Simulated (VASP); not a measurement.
# BP (F-43m) in VASP: a series of runs

The runs below take BP through single point, with PBE, HSE06.

Everything below comes from runs of VASP 6.6.1. Logs are shortened: lines on timing, memory, paths and dates and some standing lists are left out, and cuts for length are marked.

### 1 The cell of the first run

The structure is cubic, space group F-43m (No. 216). The conventional cell has a = 4.548 Å, b = 4.548 Å, c = 4.548 Å, α = 90.00°, β = 90.00°, γ = 90.00°. Within 2.6 Å of B (site symmetry -43m) lie 4 P at 1.97 Å. Within 2.6 Å of P (site symmetry -43m) lie 4 B at 1.97 Å.

### 2 Single point, PBE

File INCAR:

```
ALGO = Normal
EDIFF = 1E-6
ENCUT = 500
GGA = PE
GGA_COMPAT = F
ISIF = 2
ISMEAR = 0
ISYM = 0
LASPH = T
LCHARG = T
LELF = T
LREAL = F
LVHAR = T
LWAVE = F
NBANDS = 11
NELM = 120
PREC = Accurate
SIGMA = 0.01
```

File KPOINTS:

```
Automatic mesh
0
Gamma
  6 6 6
  0.5 0.5 0.5
```

File POSCAR:

```
BP
1.0
    0.0000000000      2.2740492033      2.2740492033
    2.2740492033      0.0000000000      2.2740492033
    2.2740492033      2.2740492033      0.0000000000
B P
1 1
Direct
    0.0000000000      0.0000000000      0.0000000000
    0.7500000000      0.7500000000      0.7500000000
```

Potentials or basis: VASP PAW PBE potentials, release 64 (B, P).

On the command line:

```bash
$ cat potpaw_PBE.64/B/POTCAR potpaw_PBE.64/P/POTCAR > POTCAR
$ mpirun -np 1 vasp_std > vasp.out
```

OUTCAR:

```text
EDIFF = 1E-6
   ENCUT = 500
   GGA = PE
   ISIF = 2
   ISMEAR = 0
   ISYM = 0
   LASPH = T
   LREAL = F
   NELM = 120
   PREC = Accurate

 ion  position               nearest neighbor table
   1  0.000  0.000  0.000-   2 1.97   2 1.97   2 1.97   2 1.97
   2  0.750  0.750  0.750-   1 1.97   1 1.97   1 1.97   1 1.97

IMPORTANT INFORMATION: All symmetrisations will be switched off!
NOSYMM: (Re-)initialisation of all symmetry stuff for point group C_1.

----------------------------------------------------------------------------------------

                                     Primitive cell

  volume of cell :      23.5196

  direct lattice vectors                    reciprocal lattice vectors
     0.000000000  2.274049203  2.274049203    -0.219872112  0.219872112  0.219872112
     2.274049203  0.000000000  2.274049203     0.219872112 -0.219872112  0.219872112
     2.274049203  2.274049203  0.000000000     0.219872112  0.219872112 -0.219872112

  length of vectors
     3.215991225  3.215991225  3.215991225     0.380829668  0.380829668  0.380829668

  position of ions in fractional coordinates (direct lattice)
     0.000000000  0.000000000  0.000000000
     0.750000000  0.750000000  0.750000000

  ion indices of the primitive-cell ions
   primitive index   ion index
                 1           1
                 2           2

----------------------------------------------------------------------------------------

 KPOINTS: Automatic mesh

Automatic generation of k-mesh.
 Grid dimensions read from file:
 generate k-points for:    6    6    6

 Generating k-lattice:

  Cartesian coordinates                     Fractional coordinates (reciprocal lattice)
    -0.036645352  0.036645352  0.036645352     0.166666667  0.000000000  0.000000000
     0.036645352 -0.036645352  0.036645352     0.000000000  0.166666667  0.000000000
     0.036645352  0.036645352 -0.036645352     0.000000000  0.000000000  0.166666667

  Length of vectors
     0.063471611  0.063471611  0.063471611

  Shift w.r.t. Gamma in fractional coordinates (k-lattice)
     0.500000000  0.500000000  0.500000000

 Subroutine IBZKPT returns following result:
 ===========================================

 Found    432 irreducible k-points:

 Following reciprocal coordinates:
            Coordinates               Weight
  0.083333  0.083333  0.083333      2.000000
  0.083333  0.000000  0.000000      2.000000
  0.000000  0.000000 -0.083333      2.000000
  0.000000  0.083333  0.000000      2.000000
  0.250000  0.083333  0.083333      2.000000
  0.083333  0.250000  0.083333      2.000000
[... 16 lines left out ...]
  0.000000  0.333333 -0.083333      2.000000
  0.333333  0.000000 -0.083333      2.000000
 [... further k-points ...]
   k-points           NKPTS =    432   k-points in BZ     NKDIM =    432   number of bands    NBANDS=     11
   number of dos      NEDOS =    301   number of ions     NIONS =      2
   total plane-waves  NPLWV =  13824
   dimension x,y,z NGX =    24 NGY =   24 NGZ =   24
   dimension x,y,z NGXF=    48 NGYF=   48 NGZF=   48
   ions per type =               1   1
   NGX,Y,Z   is equivalent  to a cutoff of  12.41, 12.41, 12.41 a.u.
   NGXF,Y,Z  is equivalent  to a cutoff of  24.81, 24.81, 24.81 a.u.
 SYSTEM =  unknown system
   PREC   = accura    normal or accurate (medium, high low for compatibility)
   ISTART =      0    job   : 0-new  1-cont  2-samecut
   ICHARG =      2    charge: 1-file 2-atom 10-const
   ISPIN  =      1    spin polarized calculation?
   LNONCOLLINEAR =      F non collinear calculations
   LSORBIT =      F    spin-orbit coupling
   LASPH  =      T    aspherical Exc in radial PAW
   ENCUT  =  500.0 eV  36.75 Ry    6.06 a.u.   5.86  5.86  5.86*2*pi/ulx,y,z
   NELM   =    120;   NELMIN=  2; NELMDL= -5     # of ELM steps
   EDIFF  = 0.1E-05   stopping-criterion for ELM
   LREAL  =      F    real-space projection
   EDIFFG = 0.1E-04   stopping-criterion for IOM
   NSW    =      0    number of steps for IOM
   IBRION =     -1    ionic relax: 0-MD 1-quasi-New 2-CG
   NFREE  =      0    steps in history (QN), initial steepest desc. (CG)
   ISIF   =      2    stress and relaxation
   ISYM   =      0    0-nonsym 1-usesym 2-fastsym
   POTIM  = 0.5000    time-step for ionic-motion
   TEBEG  =    0.0;   TEEND  =   0.0 temperature during run
   PSTRESS=    0.0 pullay stress
   NELECT =       8.0000    total number of electrons
   NUPDOWN=      -1.0000    fix difference up-down
   EMIN   =  10.00;   EMAX   =-10.00  energy-range for DOS
   EFERMI =   0.00;   METHOD = LEGACY
   ISMEAR =     0;   SIGMA  =   0.01  broadening in eV -4-tet -1-fermi 0-gaus
   EFERMI_NEDOS =   21; number of points for ismear=-14 and -15
   IALGO  =     38    algorithm
   IMIX   =      4    mixing-type and parameters
     AMIX     =   0.40;   BMIX     =  1.00
     AMIX_MAG =   1.60;   BMIX_MAG =  1.00
  volume/ion in A,a.u.               =      11.76        79.36
  Fermi-wavevector in a.u.,A,eV,Ry     =   1.142777  2.159536 17.768394  1.305940
  Thomas-Fermi vector in A             =   2.279474
   LORBIT       =      0    0 simple, 1 ext, 2 COOP (PROOUT), +10 PAW based schemes
   GGA     = PE    functional components
   LHFCALC =     F    Hartree Fock is set to
   AEXX    =    0.0000 exact exchange contribution
   IVDW    =     0    specifies the selected vdW correction
   LEPSILON=     F    determine dielectric tensor
   LRPA    =     F    only Hartree local field effects (RPA)
 non-spin polarized calculation
 Gauss-broadening in eV      SIGMA  =   0.01
  energy-cutoff  :      500.00
  volume of cell :       23.52
 maximum number of plane-waves:       606
   NGX = 11   NGY = 11   NGZ = 11

 number of electron       8.0000000 magnetization

 Free energy of the ion-electron system (eV)
  ---------------------------------------------------
  ext. energy  EPLUGINS =         0.00000000
  ---------------------------------------------------
  free energy    TOTEN  =       -12.93091400 eV

  energy without entropy =      -12.93091400  energy(sigma->0) =      -12.93091400

 E-fermi :   7.2664     XC(G=0): -10.8787

 val. band max:        7.1414338889   @ k =   0.0833   0.0000   0.0000
 cond. band min:       8.8884245124   @ k =   0.0000   0.5000   0.4167
 fundamental gap:      1.7469906235
 Fermi energy:         7.2663662504

 k-point     1 :       0.0833    0.0833    0.0833
  band No.  band energies     occupation
      1      -7.9225      2.00000
      2       6.3966      2.00000
      3       7.1414      2.00000
      4       7.1414      2.00000
      5      11.0390      0.00000
      6      11.0390      0.00000
      7      11.0934      0.00000
      8      14.9991      0.00000
      9      18.9420      0.00000
     10      18.9420      0.00000
     11      19.2263      0.00000

 k-point     2 :       0.0833    0.0000    0.0000
  band No.  band energies     occupation
      1      -7.9225      2.00000
      2       6.3966      2.00000
      3       7.1414      2.00000
      4       7.1414      2.00000
      5      11.0390      0.00000
      6      11.0390      0.00000
      7      11.0934      0.00000
      8      14.9991      0.00000
      9      18.9420      0.00000
     10      18.9420      0.00000
     11      19.2263      0.00000

 k-point     3 :       0.0000    0.0000   -0.0833
  band No.  band energies     occupation
      1      -7.9225      2.00000
      2       6.3966      2.00000
      3       7.1414      2.00000
      4       7.1414      2.00000
      5      11.0390      0.00000
      6      11.0390      0.00000
      7      11.0934      0.00000
      8      14.9991      0.00000
      9      18.9420      0.00000
     10      18.9420      0.00000
     11      19.2263      0.00000

 k-point     4 :       0.0000    0.0833    0.0000
  band No.  band energies     occupation
      1      -7.9225      2.00000
      2       6.3966      2.00000
      3       7.1414      2.00000
      4       7.1414      2.00000
      5      11.0390      0.00000
      6      11.0390      0.00000
      7      11.0934      0.00000
      8      14.9991      0.00000
      9      18.9420      0.00000
     10      18.9420      0.00000
     11      19.2263      0.00000

 k-point     5 :       0.2500    0.0833    0.0833
  band No.  band energies     occupation
      1      -7.2667      2.00000
      2       3.8741      2.00000
      3       5.4711      2.00000
      4       6.8269      2.00000
      5      11.5686      0.00000
      6      11.6871      0.00000
      7      12.3917      0.00000
      8      15.8936      0.00000
      9      17.3157      0.00000
     10      19.3726      0.00000
     11      20.6913      0.00000
[... 211 lines left out ...]
 k-point    21 :       0.4167    0.3333    0.3333
  band No.  band energies     occupation
      1      -5.7417      2.00000
      2       0.1674      2.00000
      3       4.8887      2.00000
      4       5.9010      2.00000
      5      11.5240      0.00000
      6      12.2598      0.00000
      7      12.5254      0.00000
      8      17.2291      0.00000
      9      18.6263      0.00000
     10      20.3513      0.00000
     11      22.0650      0.00000

 k-point    22 :       0.0833   -0.3333    0.0000
  band No.  band energies     occupation
      1      -5.7417      2.00000
      2       0.1674      2.00000
      3       4.8887      2.00000
      4       5.9010      2.00000
      5      11.5240      0.00000
      6      12.2598      0.00000
      7      12.5254      0.00000
      8      17.2291      0.00000
      9      18.6263      0.00000
     10      20.3513      0.00000
     11      22.0650      0.00000

 k-point    23 :       0.0000    0.3333   -0.0833
  band No.  band energies     occupation
      1      -5.7417      2.00000
      2       0.1674      2.00000
      3       4.8887      2.00000
      4       5.9010      2.00000
      5      11.5240      0.00000
      6      12.2598      0.00000
      7      12.5254      0.00000
      8      17.2291      0.00000
      9      18.6263      0.00000
     10      20.3513      0.00000
     11      22.0650      0.00000

 k-point    24 :       0.3333    0.0000   -0.0833
  band No.  band energies     occupation
      1      -5.7417      2.00000
      2       0.1674      2.00000
      3       4.8887      2.00000
      4       5.9010      2.00000
      5      11.5240      0.00000
      6      12.2598      0.00000
      7      12.5254      0.00000
      8      17.2291      0.00000
      9      18.6263      0.00000
     10      20.3513      0.00000
     11      22.0650      0.00000

 [... further k-points ...]
[... 5 lines left out ...]
  --------------------------------------------------------------------------------------
  -------------------------------------------------------------------------------------
  Total       -0.0275596     -0.0275595     -0.0275596     -0.0000009     -0.0000013     -0.0000007
  in kB       -1.8773875     -1.8773793     -1.8773870     -0.0000609     -0.0000877     -0.0000463
  external PRESSURE =      -1.8773846 kB  Pullay stress =       0.0000000 kB

 VOLUME and BASIS-vectors are now :
 -----------------------------------------------------------------------------
  energy-cutoff  :      500.00
  volume of cell :       23.52
      direct lattice vectors                 reciprocal lattice vectors
     0.000000000  2.274049203  2.274049203    -0.219872112  0.219872112  0.219872112
     2.274049203  0.000000000  2.274049203     0.219872112 -0.219872112  0.219872112
     2.274049203  2.274049203  0.000000000     0.219872112  0.219872112 -0.219872112

 POSITION                                       TOTAL-FORCE (eV/Angst)
 -----------------------------------------------------------------------------------
      0.00000      0.00000      0.00000         0.000000      0.000000      0.000000
      3.41107      3.41107      3.41107        -0.000000     -0.000000     -0.000000
 -----------------------------------------------------------------------------------
    total drift:                               -0.000000      0.000000     -0.000000

  FREE ENERGIE OF THE ION-ELECTRON SYSTEM (eV)
  ---------------------------------------------------
  free  energy   TOTEN  =       -12.9309140035 eV

  energy  without entropy=      -12.9309140035  energy(sigma->0) =      -12.93091400
```

Wall time 53 s (1 thread of Intel Xeon (Emerald Rapids), shared host); peak memory 0.21 GiB.

What came out:

| Property | Result |
| --- | --- |
| Free energy | -12.9309 eV |
| Pressure | -0.2 GPa |
| Band gap on the k mesh | 1.75 eV (least direct gap 3.89 eV) |

Caveat: a shifted mesh leaves out Γ, where band edges can lie. A k mesh can miss the band edges.

### 3 Single point, HSE06

POSCAR is that of step 2.

File INCAR.step1:

```
ALGO = Normal ; EDIFF = 1E-5
ENCUT = 420 ; GGA = PE
GGA_COMPAT = False ; ISIF = 2
ISMEAR = -1 ; LASPH = True
LCHARG = False ; LREAL = False
LWAVE = True ; NBANDS = 11
NELM = 120 ; PREC = Accurate
SIGMA = 0.01
```

File INCAR.step2:

```
ALGO = Normal ; EDIFF = 1E-6
ENCUT = 420 ; GGA = PE
GGA_COMPAT = False ; HFSCREEN = 0.2079
ISIF = 2 ; ISMEAR = -1
ISTART = 1 ; LASPH = True
LCHARG = False ; LHFCALC = True
LREAL = False ; LWAVE = False
NBANDS = 11 ; NELM = 120
PREC = Accurate ; PRECFOCK = Normal
SIGMA = 0.01
```

File KPOINTS:

```
Automatic mesh
0
Gamma
  3 3 3
  0.25 0.25 0.25
```

Potentials or basis: VASP PAW PBE potentials, release 64 (B, P).

On the command line:

```bash
$ cat potpaw_PBE.64/B/POTCAR potpaw_PBE.64/P/POTCAR > POTCAR
$ cp INCAR.step1 INCAR
$ mpirun -np 1 vasp_std > vasp.out
$ cp INCAR.step2 INCAR
$ mpirun -np 1 vasp_std > vasp.out
```

It took 3.6 min on 1 thread of Intel Xeon 8481C, shared host; peak memory 0.24 GiB.

It converged, with:

```
Free energy            : -14.5461 eV
Pressure               : -1.5 GPa
Band gap on the k mesh : 2.64 eV (least direct gap 4.89 eV)
```

Levels at points of the mesh, in eV from the valence-band top:
```csv
k point,band 2,band 3,band 4,band 5,band 6,band 7
"(0.08, 0.08, 0.08)",-0.78,0.00,0.00,4.89,4.89,4.93
```

Caveat: the PAW data sets were made with another functional, which shifts forces and pressure a little; a shifted mesh leaves out Γ, where band edges can lie.
